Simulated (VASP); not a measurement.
# Ga16P16H (a cell with a defect) in VASP: further runs, part 2 of 2

VASP 6.6.1. Earlier steps stand in the parts before.

## (3) Single point, PBE

The input, INCAR:

```
SYSTEM = Ga16P16H
PREC = Accurate
ENCUT = 400
EDIFF = 1E-6
ISMEAR = -1
SIGMA = 0.01
LREAL = Auto
LASPH = .True.
NELM = 120
ALGO = Normal
ISIF = 2
LWAVE = .False.
LCHARG = .False.
GGA = PE
NELECT = 290.0
NBANDS = 166
GGA_COMPAT = .False.
```

The input, KPOINTS:

```
Automatic mesh
0
Gamma
  1 1 1
  0 0 0
```

The input, POSCAR:

```
Ga16P16H
1.0
   -5.4516250000      5.4516250000     -5.4516250000
    5.4516250000      5.4516250000      5.4516250000
    5.4516250000     -5.4516250000     -5.4516250000
Ga P H
16 16 1
Direct
   -0.0006253181     -0.0057307683     -0.0002177332
   -0.0053929792      0.2475593974      0.7485878981
   -0.0053883934      0.4989801206      0.4971723110
   -0.0006229335      0.7501740307      0.2438760003
    0.2457093069      0.0012287162      0.7482679935
    0.2533964644      0.2519017724      0.5015116594
    0.2457087566      0.4986583817      0.2508386949
    0.2942469447      0.7501590810     -0.0002294729
    0.4972186275      0.0016484993      0.5023862610
    0.4972177103      0.2527773829      0.2512562768
    0.4979604246      0.5038812281     -0.0002289226
    0.4979604246      0.7501612822      0.7534868044
    0.7440240295     -0.0037762135      0.2458332149
    0.7517111870      0.2484580286     -0.0002136060
    0.7552059248      0.5060269186      0.7556346044
    0.7517148557      0.7501782496      0.4980687410
   -0.0031591498     -0.0001339967      0.7504487194
    0.0007759154      0.2504104739      0.5000215532
   -0.0031611675      0.5008390159      0.2494742393
    0.0175667805      0.7501300988     -0.0002622154
    0.2461756816     -0.0004840758      0.4988027423
    0.2461761401      0.2491929471      0.2491254442
    0.2436932107      0.4890912343     -0.0002696444
    0.2436973379      0.7501238622      0.7387047899
    0.5047054777      0.0112226171      0.2608309449
    0.5004838007      0.2497161855     -0.0002566207
    0.5015481622      0.5002911976      0.7499012680
    0.5004849930      0.7501351432      0.4993235962
    0.7514381492      0.0000465916     -0.0002786325
    0.7471593332      0.2511448421      0.7501064362
    0.7471597001      0.5004956320      0.5007519776
    0.7514405338      0.7501127645      0.2496566620
    0.4871640107      0.7502818884     -0.0001054731
```

Potentials or basis: VASP PAW PBE potentials, release 64 (Ga_d, P, H).

Started as:

```bash
> cat potpaw_PBE.64/Ga_d/POTCAR potpaw_PBE.64/P/POTCAR potpaw_PBE.64/H/POTCAR > POTCAR
> mpirun -np 1 vasp_gam > vasp.out
```

OUTCAR:

```text
SYSTEM = Ga16P16H
   PREC = Accurate
   ENCUT = 400
   EDIFF = 1E-6
   ISMEAR = -1
   LREAL = Auto
   LASPH = .True.
   NELM = 120
   ISIF = 2
   GGA = PE
   NELECT = 290.0

 ion  position               nearest neighbor table
   1  0.999  0.994  1.000-  29 2.36  17 2.36  22 2.36  20 2.37
   2  0.995  0.248  0.749-  23 2.34  17 2.35  30 2.35  18 2.38
   3  0.995  0.499  0.497-  24 2.34  19 2.35  31 2.35  18 2.38
   4  0.999  0.750  0.244-  32 2.36  19 2.36  21 2.36  20 2.37
   5  0.246  0.001  0.748-  24 2.34  21 2.35  17 2.35  26 2.38
   6  0.253  0.252  0.502-  27 2.34  21 2.35  22 2.35  18 2.38
   7  0.246  0.499  0.251-  23 2.34  22 2.35  19 2.35  28 2.38
   8  0.294  0.750  1.000-  33 1.82  23 2.35  24 2.35  25 2.35  20 2.61
   9  0.497  0.002  0.502-  25 2.34  30 2.35  21 2.35  28 2.38
  10  0.497  0.253  0.251-  25 2.34  31 2.35  22 2.35  26 2.38
  11  0.498  0.504  1.000-  23 2.36  32 2.36  27 2.36  26 2.41
  12  0.498  0.750  0.753-  24 2.36  29 2.36  27 2.36  28 2.41
  13  0.744  0.996  0.246-  25 2.36  29 2.36  32 2.36  18 2.41
  14  0.752  0.248  1.000-  29 2.34  30 2.35  19 2.35  26 2.38
[... 16 lines left out ...]
  31  0.747  0.500  0.501-  10 2.35  16 2.35   3 2.35  15 2.36
  32  0.751  0.750  0.250-  16 2.34   4 2.36  13 2.36  11 2.36
  33  0.487  0.750  1.000-   8 1.82

  LATTYP: Found a body centered cubic cell.
 ALAT       =    10.9032500000

  Lattice vectors:

 A1 = (  -5.4516250000,   5.4516250000,  -5.4516250000)
 A2 = (   5.4516250000,   5.4516250000,   5.4516250000)
 A3 = (   5.4516250000,  -5.4516250000,  -5.4516250000)

Analysis of symmetry for initial positions (statically):
=====================================================================
 Subroutine PRICEL returns:
 Original cell was already a primitive cell.

 Routine SETGRP: Setting up the symmetry group for a
 body centered cubic supercell.

 Subroutine GETGRP returns: Found  2 space group operations
 (whereof  1 operations were pure point group operations)
 out of a pool of 48 trial point group operations.

The static configuration has the point symmetry C_1 .
 The point group associated with its full space group is C_1h.

[... 176 lines left out ...]
   GGA     = PE    functional components
   LHFCALC =     F    Hartree Fock is set to
   AEXX    =    0.0000 exact exchange contribution
   IVDW    =     0    specifies the selected vdW correction
   LEPSILON=     F    determine dielectric tensor
   LRPA    =     F    only Hartree local field effects (RPA)
 non-spin polarized calculation
  energy-cutoff  :      400.00
  volume of cell :      648.09
 maximum number of plane-waves:      5925
 NGX is ok and might be reduce to    64
   NGX = 31   NGY = 31   NGZ = 31

 number of electron     289.9999998 magnetization

 Free energy of the ion-electron system (eV)
  ---------------------------------------------------
  ext. energy  EPLUGINS =         0.00000000
  ---------------------------------------------------
  free energy    TOTEN  =      -139.13829008 eV

  energy without entropy =     -139.13829008  energy(sigma->0) =     -139.13829008

 E-fermi :   5.0823     XC(G=0):  -9.8732

 val. band max:        4.7863897413   @ k =   0.0000   0.0000   0.0000
 cond. band min:       6.3597084131   @ k =   0.0000   0.0000   0.0000
 fundamental gap:      1.5733186718
 Fermi energy:         5.0822803484

 k-point     1 :       0.0000    0.0000    0.0000
  band No.  band energies     occupation
      1     -10.0408      2.00000
      2     -10.0408      2.00000
      3     -10.0171      2.00000
      4     -10.0103      2.00000
      5     -10.0103      2.00000
      6     -10.0095      2.00000
[... 149 lines left out ...]
    156       7.8043      0.00000
    157       7.8259      0.00000
 [bands above 157 left out]

------------------------ aborting loop because EDIFF is reached ----------------------------------------

  FORCE on cell =-STRESS in cart. coord.  units (eV):
  Direction    XX          YY          ZZ          XY          YZ          ZX
  --------------------------------------------------------------------------------------
  -------------------------------------------------------------------------------------
  Total       21.6674386     21.6645124     21.6645124      0.8148638      0.8234978     -0.8148638
  in kB       53.5648931     53.5576591     53.5576591      2.0144556      2.0358000     -2.0144555
  external PRESSURE =      53.5600704 kB  Pullay stress =       0.0000000 kB

 VOLUME and BASIS-vectors are now :
 -----------------------------------------------------------------------------
  energy-cutoff  :      400.00
  volume of cell :      648.09
      direct lattice vectors                 reciprocal lattice vectors
    -5.451625000  5.451625000 -5.451625000     0.000000000  0.091715773 -0.091715773
     5.451625000  5.451625000  5.451625000     0.091715773  0.091715773  0.000000000
     5.451625000 -5.451625000 -5.451625000     0.091715773  0.000000000 -0.091715773

 POSITION                                       TOTAL-FORCE (eV/Angst)
 -----------------------------------------------------------------------------------
      5.42261      5.41816     -5.47827        -0.004209     -0.006167     -0.004196
      0.00840      2.69080     -8.15364         0.000298      0.000232      0.000188
      0.00840      5.43210     -5.41239         0.000298     -0.000188     -0.000232
     -0.02904      8.20838     -2.68808        -0.004209      0.004196      0.006167
      2.74646     -2.73306     -5.41209         0.000729     -0.000042     -0.000764
      2.72590      0.02064     -2.74220         0.002003      0.000418     -0.000418
[... 25 lines left out ...]
      1.35380      6.82487     -1.36827         0.002224     -0.001854     -0.004337
      6.88547      1.29504     -4.01663        -0.005986      0.005051     -0.005051
 -----------------------------------------------------------------------------------
    total drift:                                0.000239     -0.151669     -0.151073

  FREE ENERGIE OF THE ION-ELECTRON SYSTEM (eV)
  ---------------------------------------------------
  free  energy   TOTEN  =      -139.1382900804 eV

  energy  without entropy=     -139.1382900804  energy(sigma->0) =     -139.13829008
```

OSZICAR:

```text
N       E                     dE             d eps       ncg     rms          rms(c)
DAV:   1     0.455010544307E+04    0.45501E+04   -0.10555E+05   348   0.263E+03
DAV:   2     0.106298826964E+04   -0.34871E+04   -0.33864E+04   332   0.765E+02
DAV:   3    -0.390050314527E+01   -0.10669E+04   -0.10194E+04   426   0.253E+02
DAV:   4    -0.135395794615E+03   -0.13150E+03   -0.12796E+03   400   0.858E+01
DAV:   5    -0.144212225215E+03   -0.88164E+01   -0.87362E+01   472   0.246E+01    0.182E+01
DAV:   6    -0.139571085798E+03    0.46411E+01   -0.12854E+01   456   0.184E+01    0.108E+01
DAV:   7    -0.139133926181E+03    0.43716E+00   -0.75887E+00   400   0.864E+00    0.403E+00
DAV:   8    -0.139100676332E+03    0.33250E-01   -0.12281E+00   368   0.117E+01    0.142E+00
DAV:   9    -0.139134147787E+03   -0.33471E-01   -0.32154E-01   396   0.331E+00    0.403E-01
DAV:  10    -0.139135057087E+03   -0.90930E-03   -0.76766E-02   432   0.200E+00    0.197E-01
DAV:  11    -0.139136932835E+03   -0.18757E-02   -0.14209E-02   368   0.130E+00    0.116E-01
DAV:  12    -0.139138089586E+03   -0.11568E-02   -0.70426E-03   408   0.436E-01    0.411E-02
DAV:  13    -0.139138243948E+03   -0.15436E-03   -0.14646E-03   472   0.285E-01    0.329E-02
DAV:  14    -0.139138263601E+03   -0.19653E-04   -0.36006E-04   352   0.226E-01    0.139E-02
DAV:  15    -0.139138288159E+03   -0.24557E-04   -0.23802E-04   528   0.806E-02    0.101E-02
DAV:  16    -0.139138289935E+03   -0.17763E-05   -0.17122E-05   392   0.298E-02    0.618E-03
DAV:  17    -0.139138290080E+03   -0.14543E-06   -0.19230E-06   240   0.335E-02
   1 F= -.13913829E+03 E0= -.13913829E+03  d E =-.863943E-13
```

Wall time 2.8 min (1 thread of Intel Xeon (Emerald Rapids), shared host); peak memory 0.55 GiB.

What came out:

| Item | Value |
| --- | --- |
| Free energy | -139.1383 eV |
| Largest force | 0.009 eV/Å |

Forces in eV/Å, atoms in the order of the input:
```
Ga  -0.004 -0.006 -0.004
Ga   0.000  0.000  0.000
Ga   0.000  0.000  0.000
Ga  -0.004  0.004  0.006
Ga   0.001  0.000 -0.001
Ga   0.002  0.000  0.000
Ga   0.001  0.001  0.000
Ga   0.001 -0.001  0.001
Ga  -0.001 -0.001  0.000
Ga  -0.001  0.000  0.001
Ga   0.000 -0.001  0.000
Ga   0.000  0.000  0.001
Ga   0.002  0.000  0.000
Ga   0.000 -0.003 -0.001
Ga   0.006  0.005 -0.005
Ga   0.000  0.001  0.003
P    0.000  0.000  0.000
P    0.003  0.001 -0.001
P    0.000  0.000  0.000
P   -0.001  0.001 -0.001
P    0.000 -0.001  0.000
P    0.000  0.000  0.001
P    0.002  0.000  0.002
P    0.002 -0.002  0.000
P    0.000 -0.001  0.001
P    0.000 -0.001  0.000
P   -0.005 -0.003  0.003
P    0.000  0.000  0.001
P    0.002  0.004  0.002
P   -0.001  0.001  0.002
P   -0.001 -0.002 -0.001
P    0.002 -0.002 -0.004
H   -0.006  0.005 -0.005
```

Levels at points of the mesh, in eV from the Fermi level:
| k point | band 141 | band 142 | band 143 | band 144 | band 145 | band 146 | band 147 | band 148 | band 149 | band 150 |
| --- | --- | --- | --- | --- | --- | --- | --- | --- | --- | --- |
| (0.00, 0.00, 0.00) | -1.49 | -0.92 | -0.38 | -0.38 | -0.30 | 1.28 | 1.28 | 1.37 | 1.38 | 1.38 |

Caveat: the k points lie up to 0.81 Å⁻¹ apart, too coarse for converged energies, forces and pressures; the cell carries a net charge on a neutralising background, which shifts energy and pressure; the cell is charged against a uniform background, so pressure and absolute levels hang on convention.

## (4) Single point, PBE

The input, INCAR:

```
SYSTEM = Ga16P16H
PREC = Accurate ; ENCUT = 400
EDIFF = 1E-6 ; ISMEAR = -1
SIGMA = 0.01 ; LREAL = Auto
LASPH = .True. ; NELM = 120
ALGO = Normal ; ISIF = 2
LWAVE = .False. ; LCHARG = .False.
GGA = PE ; NELECT = 290.0
NBANDS = 166 ; GGA_COMPAT = .False.
```

The input, KPOINTS:

```
regular mesh
0
Gamma
  1 1 1
  0 0 0
```

The input, POSCAR:

```
Ga16P16H
1.0
   -5.4516250000      5.4516250000     -5.4516250000
    5.4516250000      5.4516250000      5.4516250000
    5.4516250000     -5.4516250000     -5.4516250000
Ga P H
16 16 1
Direct
    0.0016380295      0.0021202074      0.0036372481
   -0.0026687521      0.2492840826      0.7448667720
   -0.0017994198      0.5004075304      0.5018913104
    0.0025324683      0.7518463460      0.2474551808
    0.2488222432     -0.0021826870      0.7448741587
    0.2559480467      0.2564242727      0.5056906028
    0.2538169937      0.5003999157      0.2482686282
    0.2485037956      0.7515738215     -0.0039813957
    0.4999246325     -0.0013127589      0.5019087592
    0.4999157770      0.2542056657      0.2482579690
    0.4999459884      0.5004205537      0.0442911049
    0.4999364558      0.7444331571      0.7496512471
    0.7513976804      0.0030140536      0.2474642270
    0.7511109766      0.2489958390     -0.0039677589
    0.7439778219      0.5004150374      0.7496367540
    0.7462429413      0.7467261588      0.4945570217
    0.0003825798      0.0008525448      0.7511934069
    0.0009516496      0.2507452818      0.4974169069
   -0.0003908146      0.5004229333      0.2507633902
   -0.0010687988      0.7497247121     -0.0036035424
    0.2502543723      0.0014225737      0.4974106435
    0.2499834381      0.2504452807      0.2518674347
    0.2389120428      0.5004177494     -0.0060316164
    0.2506130224      0.7500758487      0.7470743787
    0.4999545342      0.0000423654      0.2507677093
    0.4999537213      0.2393978298     -0.0060114821
    0.4999855240      0.5004446151      0.7680450571
    0.4999708082      0.7503663674      0.5017998986
    0.7492413368     -0.0005911681     -0.0036042705
    0.7495994897      0.2510914261      0.7470779418
    0.7498648676      0.5004330497      0.5017649657
    0.7609676736      0.7614408406      0.2550131898
    0.4997796928      0.5003367699      0.2374410631
```

Started as:

```bash
> cat potpaw_PBE.64/Ga_d/POTCAR potpaw_PBE.64/P/POTCAR potpaw_PBE.64/H/POTCAR > POTCAR
> mpirun -np 1 vasp_gam > vasp.out
```

Wall time 3 min (1 thread of Intel Xeon (Emerald Rapids), shared host); peak memory 0.55 GiB.

The run converged. Its results:

```
Free energy   : -139.1383 eV
Largest force : 0.014 eV/Å
```

Forces on the atoms (eV/Å):
```
Ga   0.002 -0.002 -0.002
Ga   0.004  0.003  0.001
Ga   0.002 -0.002 -0.002
Ga   0.004  0.001  0.003
Ga  -0.001  0.003 -0.003
Ga  -0.001  0.001  0.001
Ga  -0.004  0.004 -0.001
Ga  -0.002 -0.004  0.001
Ga   0.002 -0.003 -0.002
Ga   0.002  0.004  0.003
Ga   0.008 -0.008 -0.007
Ga  -0.001  0.001  0.001
Ga  -0.003  0.001 -0.004
Ga  -0.001 -0.004  0.003
Ga  -0.001  0.000  0.001
Ga  -0.005 -0.003  0.004
P    0.000  0.001  0.000
P    0.001 -0.001  0.002
P    0.000  0.000  0.000
P    0.001  0.002 -0.002
P   -0.002 -0.002  0.000
P   -0.001 -0.001  0.001
P   -0.001  0.001  0.001
P    0.002 -0.001  0.002
P   -0.001  0.000  0.000
P    0.000  0.001  0.000
P   -0.004  0.003  0.004
P    0.000  0.001  0.000
P    0.002  0.002  0.000
P   -0.001 -0.001 -0.002
P   -0.001  0.001 -0.001
P   -0.001 -0.001  0.000
H    0.001  0.001 -0.002
```

Levels at points of the mesh, in eV from the Fermi level:
```tsv
k point	band 143	band 144	band 145	band 146	band 147	band 148
(0.00, 0.00, 0.00)	-0.32	-0.32	-0.24	1.33	1.33	1.43
```

Caveat: the k points lie up to 0.81 Å⁻¹ apart, too coarse for converged energies, forces and pressures; the cell carries a net charge on a neutralising background, which shifts energy and pressure; the cell is charged against a uniform background, so pressure and absolute levels hang on convention.

## (5) Single point, PBE

The input, INCAR:

```
  ALGO = Normal
  EDIFF = 1E-6
  ENCUT = 400
  GGA = PE
  GGA_COMPAT = F
  ISIF = 2
  ISMEAR = -1
  LASPH = T
  LCHARG = T
  LELF = T
  LREAL = Auto
  LVHAR = T
  LWAVE = F
  NBANDS = 166
  NELECT = 290.0
  NELM = 120
  PREC = Accurate
  SIGMA = 0.01
```

The input, KPOINTS:

```
k-points
0
Gamma
  1 1 1
```

The input, POSCAR:

```
Ga16P16H
1.0
   -5.4516250000      5.4516250000     -5.4516250000
    5.4516250000      5.4516250000      5.4516250000
    5.4516250000     -5.4516250000     -5.4516250000
Ga P H
16 16 1
Direct
   -0.0010116250     -0.0052839291     -0.0005275491
   -0.0011768968      0.2444526173      0.7477308142
    0.0002687272      0.4950832091      0.5000015592
    0.0016662004      0.7455170706      0.2490936189
    0.2510929310     -0.0034605278      0.7509991975
    0.2480864880      0.2460009630      0.4994561255
    0.2415523812      0.4872538922      0.2386415977
    0.2503276546      0.7460951551     -0.0072973655
    0.5001835233      0.0067341389      0.4988314493
    0.4998745328      0.2474906106      0.2492621007
    0.4999824823      0.4959930296     -0.0077026575
    0.4998387637      0.7449633825      0.7231694220
    0.7485184693     -0.0053084172      0.2418547681
    0.7483800702      0.2453106184     -0.0003290762
    0.7509319698      0.4975082659      0.7509681976
    0.7581013001      0.7458692592      0.4970507876
    0.0008595602     -0.0067799051      0.7501606402
   -0.0049184417      0.2416320822      0.4942728086
   -0.0011313141      0.4919467131      0.2490082315
    0.0038250063      0.7462671222     -0.0012029441
    0.2516675303     -0.0001536239      0.5029363722
    0.2458920964      0.2445947768      0.2489377938
    0.2516629445      0.4976932566     -0.0052010180
    0.2500771788      0.7457624103      0.7440862128
    0.4996253411     -0.0055363309      0.2438828790
    0.4996988054      0.2497207713     -0.0013598698
    0.4994940041      0.4950089194      0.7437740123
    0.4997176989      0.7473695458      0.4562685438
    0.7491957902     -0.0045269988     -0.0061124894
    0.7485553390      0.2484305138      0.7514959301
    0.7536422626      0.4987263431      0.5028988604
    0.7487474835      0.7456484076      0.2431295256
    0.5021125811      0.7559196570      0.2791927178
```

Started as:

```bash
> cat potpaw_PBE.64/Ga_d/POTCAR potpaw_PBE.64/P/POTCAR potpaw_PBE.64/H/POTCAR > POTCAR
> mpirun -np 1 vasp_gam > vasp.out
```

Run time: 3.7 min. Hardware: 1 thread of Intel Xeon (Emerald Rapids), shared host; peak memory 0.55 GiB.

The run converged. Its results:

```
Free energy   : -138.4851 eV
Largest force : 0.335 eV/Å
```

Forces in eV/Å, atoms in the order of the input:
```
Ga  -0.008 -0.011  0.008
Ga   0.005  0.006  0.003
Ga  -0.005  0.010 -0.006
Ga   0.002  0.004  0.015
Ga  -0.005  0.002 -0.001
Ga   0.021  0.006  0.012
Ga  -0.006  0.012  0.010
Ga   0.006  0.005  0.024
Ga   0.042 -0.006  0.006
Ga  -0.008  0.003  0.006
Ga   0.010 -0.005 -0.006
Ga  -0.013  0.005  0.022
Ga   0.003  0.032  0.001
Ga  -0.005 -0.007 -0.001
Ga   0.017  0.019  0.008
Ga  -0.010  0.000 -0.005
P    0.014  0.001  0.011
P   -0.025  0.019  0.024
P    0.015  0.011 -0.009
P   -0.029  0.033  0.009
P   -0.011 -0.003 -0.008
P    0.011  0.029 -0.009
P   -0.039 -0.026  0.028
P    0.020 -0.010  0.014
P   -0.003  0.014  0.006
P   -0.002  0.020  0.017
P   -0.012  0.005 -0.004
P   -0.046  0.065  0.021
P    0.010  0.025 -0.009
P   -0.023 -0.008  0.000
P    0.005 -0.011  0.017
P   -0.014  0.018 -0.007
H    0.085 -0.255 -0.200
```

Levels at points of the mesh, in eV from the Fermi level:
```
           k point  band 142  band 143  band 144  band 145  band 146  band 147  band 148  band 149
(0.00, 0.00, 0.00)     -0.99     -0.83     -0.83     -0.29      0.72      0.77      0.77      0.96
```

Caveat: the k points lie up to 0.81 Å⁻¹ apart, too coarse for converged energies, forces and pressures; the cell carries a net charge on a neutralising background, which shifts energy and pressure; the cell is charged against a uniform background, so pressure and absolute levels hang on convention.
